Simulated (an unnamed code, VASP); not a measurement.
**Li: VASP beside the unnamed code**

File POSCAR:

```
Li
1.0
    3.1110021516      0.0000000000      0.0000000000
   -1.5555010758      2.5864386187      0.0000000000
    0.0000000000      0.0000000000      5.0930000000
Li
2
Direct
    0.3333333333      0.6666666667      0.2500000000
    0.6666666667      0.3333333333      0.7500000000
```

File INCAR.step1:

```
SYSTEM = Li
ALGO = Normal
EDIFF = 1E-4
ENCUT = 520
GGA = PE
ISMEAR = 0
LASPH = .True.
LCHARG = .False.
LREAL = .False.
LWAVE = .True.
NBANDS = 10
NELM = 60
PREC = Accurate
SIGMA = 0.15
```

The input INCAR.step2:

```
SYSTEM = Li
ALGO = Normal
EDIFF = 1E-6
ENCUT = 520
ISIF = 2
ISMEAR = 0
ISTART = 1
LASPH = .True.
LCHARG = .False.
LMIXTAU = .True.
LREAL = .False.
LWAVE = .False.
METAGGA = R2SCAN
NBANDS = 10
NELM = 60
PREC = Accurate
SIGMA = 0.15
```

Contents of KPOINTS:

```
k-points
0
Gamma
  18 18 10
  0 0 0
```

Input for the unnamed code:

```yaml
crystal:
  lattice:
    - [3.1110021516, 0.0, 0.0]
    - [-1.5555010758, 2.5864386187, 0.0]
    - [0.0, 0.0, 5.093]
  atoms:
    - { symbol: Li, position: [0.3333333333, 0.6666666667, 0.25] }
    - { symbol: Li, position: [0.6666666667, 0.3333333333, 0.75] }
basis:
  ecutwfc: 500
kpoints:
  mp_grid: { grid: [18, 18, 10] }
hamiltonian:
  xc: r2scan
scf:
  occupations: { method: gaussian, width: 0.15 }
output:
  forces: true
  stress: true
  eigenvalues: true
  write_density: true
  write_potential: true
  elf: true
  volumetric_format: npy
```

Change from the starting cell: strain -0.0400 x Voigt [0, 1, 0, 0, 0, 0], atoms carried along.

Alike in both runs: task single point; functional r2SCAN; k mesh 18 × 18 × 10; occupations gaussian, width 0.15 eV; no spin polarisation.

```csv
,VASP,unnamed code
version,VASP 6.6.1,unnamed code
potentials or method,"VASP PAW PBE potentials, release 64 (Li_sv)","scalar-relativistic, plane waves, PAW"
plane-wave cutoff (eV),520,500
valence electrons in the cell,6,6
```

|  | VASP | unnamed code | unnamed code less VASP |
| --- | --- | --- | --- |
| gap on the k mesh at the Fermi level (eV) | none | none | - |
| rms of the force components (eV/Å) | 0.009 | 0.009 | 0.0000 |

VASP's potentials were made for PBE, not for r2SCAN. Atom by atom the forces differ by 0.000 eV/Å (rms over components). A gap of «none» marks a metal or a gap that the smearing closes.

Noted on VASP's run: the cutoff is under 1.25 times that of the potentials, so the pressure is a little rough.

Run times:

- unnamed code: 25 s of wall time on 1 thread of an Arm Neoverse V1, started by `dft run input.yaml --threads 1 --pin off --max-ram 2560MiB --backend cpu --events-out ev --progress --plain --runs-dir out`.

Each time is that of a single run on a host shared with other jobs, which can slow it. A time includes anything else that the run computed. The unnamed code was a development build. These times show the scale of the cost.
